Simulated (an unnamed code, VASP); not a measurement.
# GeS in VASP and in the unnamed code

POSCAR

```
GeS
1.0
    3.5897086654      0.0000000000      0.0000000000
    0.0000000000      4.5471733621      0.0000000000
    0.0000000000      0.0000000000     33.8871826238
Ge S
8 8
Direct
    0.7500000000      0.6357285249      0.2213226187
    0.2500000000      0.1357285249      0.2992094341
    0.7500000000      0.8642714751      0.3811452678
    0.2500000000      0.3642714751      0.4590320832
    0.7500000000      0.6357285249      0.5409679168
    0.2500000000      0.1357285249      0.6188547322
    0.7500000000      0.8642714751      0.7007905659
    0.2500000000      0.3642714751      0.7786773813
    0.2500000000      0.9868015271      0.2300379447
    0.7500000000      0.4868015271      0.2904941082
    0.2500000000      0.5131984729      0.3898605937
    0.7500000000      0.0131984729      0.4503167572
    0.2500000000      0.9868015271      0.5496832428
    0.7500000000      0.4868015271      0.6101394063
    0.2500000000      0.5131984729      0.7095058918
    0.7500000000      0.0131984729      0.7699620553
```

Contents of INCAR.step1:

```
SYSTEM = GeS
PREC = Accurate
ENCUT = 450
ISMEAR = 0
SIGMA = 0.05
LREAL = .FALSE.
LASPH = .TRUE.
NELM = 120
LDIPOL = .TRUE.
IDIPOL = 3
DIPOL = 0.5 0.5 0.500
NBANDS = 94
GGA = PE
ALGO = Normal
EDIFF = 1E-5
LWAVE = .TRUE.
LCHARG = .FALSE.
GGA_COMPAT = .FALSE.
NELMDL = -8
KPAR = 4
```

File INCAR.step2:

```
SYSTEM = GeS
PREC = Accurate
ENCUT = 450
EDIFF = 1E-6
ISMEAR = 0
SIGMA = 0.05
LREAL = .FALSE.
LASPH = .TRUE.
NELM = 120
ALGO = Normal
ISIF = 2
LWAVE = .FALSE.
LCHARG = .FALSE.
LDIPOL = .TRUE.
IDIPOL = 3
DIPOL = 0.5 0.5 0.500
METAGGA = R2SCAN
LMIXTAU = .TRUE.
NBANDS = 94
ISTART = 1
GGA_COMPAT = .FALSE.
KPAR = 4
```

File KPOINTS:

```
Automatic mesh
0
G
  8 6 1
  0 0 0
```

Input for the unnamed code:

```yaml
crystal:
  lattice:
    - [3.5897086654, 0.0, 0.0]
    - [0.0, 4.5471733621, 0.0]
    - [0.0, 0.0, 33.8871826238]
  atoms:
    - { symbol: Ge, position: [0.75, 0.6357285249, 0.2213226187] }
    - { symbol: S, position: [0.25, 0.9868015271, 0.2300379447] }
    - { symbol: S, position: [0.75, 0.4868015271, 0.2904941082] }
    - { symbol: Ge, position: [0.25, 0.1357285249, 0.2992094341] }
    - { symbol: Ge, position: [0.75, 0.8642714751, 0.3811452678] }
    - { symbol: S, position: [0.25, 0.5131984729, 0.3898605937] }
    - { symbol: S, position: [0.75, 0.0131984729, 0.4503167572] }
    - { symbol: Ge, position: [0.25, 0.3642714751, 0.4590320832] }
    - { symbol: Ge, position: [0.75, 0.6357285249, 0.5409679168] }
    - { symbol: S, position: [0.25, 0.9868015271, 0.5496832428] }
    - { symbol: S, position: [0.75, 0.4868015271, 0.6101394063] }
    - { symbol: Ge, position: [0.25, 0.1357285249, 0.6188547322] }
    - { symbol: Ge, position: [0.75, 0.8642714751, 0.7007905659] }
    - { symbol: S, position: [0.25, 0.5131984729, 0.7095058918] }
    - { symbol: S, position: [0.75, 0.0131984729, 0.7699620553] }
    - { symbol: Ge, position: [0.25, 0.3642714751, 0.7786773813] }
basis:
  ecutwfc: 550
kpoints:
  mp_grid: { grid: [8, 6, 1] }
hamiltonian:
  xc: r2scan
scf:
  occupations: { method: gaussian, width: 0.05 }
output:
  forces: true
  stress: true
  eigenvalues: true
efield:
  axis: 3
  dipole_correction: true
  ramp_width: 0.04
```

Alike in both runs: task single point; functional r2SCAN; k mesh 8 × 6 × 1; occupations gaussian, width 0.05 eV; no spin polarisation.

|  | VASP | unnamed code |
| --- | --- | --- |
| version | VASP 6.6.1 | unnamed code |
| potentials or method | VASP PAW PBE potentials, release 64 (Ge_d, S) | scalar-relativistic, plane waves, PAW |
| plane-wave cutoff (eV) | 450 | 550 |
| valence electrons in the cell | 160 | 160 |

|  | VASP | unnamed code | unnamed code less VASP |
| --- | --- | --- | --- |
| gap on the k mesh at the Fermi level (eV) | 1.49 | 1.49 | -0.002 |
| least direct gap on the mesh (eV) | 1.49 | 1.49 | -0.002 |
| rms of the force components (eV/Å) | 0.040 | 0.039 | -0.0013 |

VASP's potentials were made for PBE, not for r2SCAN. With one functional, cell and mesh, what is left measures potentials, basis and numerics.

Run times:

|  | VASP | unnamed code |
| --- | --- | --- |
| wall time | not given | 74 s |
| run on | 4 cores (one MPI rank each) | 2 threads |
| processor | virtual AMD Turin | Intel Xeon 6975P-C (Granite Rapids) |
| launch command | `mpirun -np 4 vasp_std > vasp.out` | `dft run input.yaml --threads 2 --pin off --max-ram 5120MiB --backend cpu --events-out ev --progress --plain --runs-dir out` |

Each time is that of a single run on a shared host, so it is rough. A run may also have computed things that aren't shown. The unnamed code was a development build.
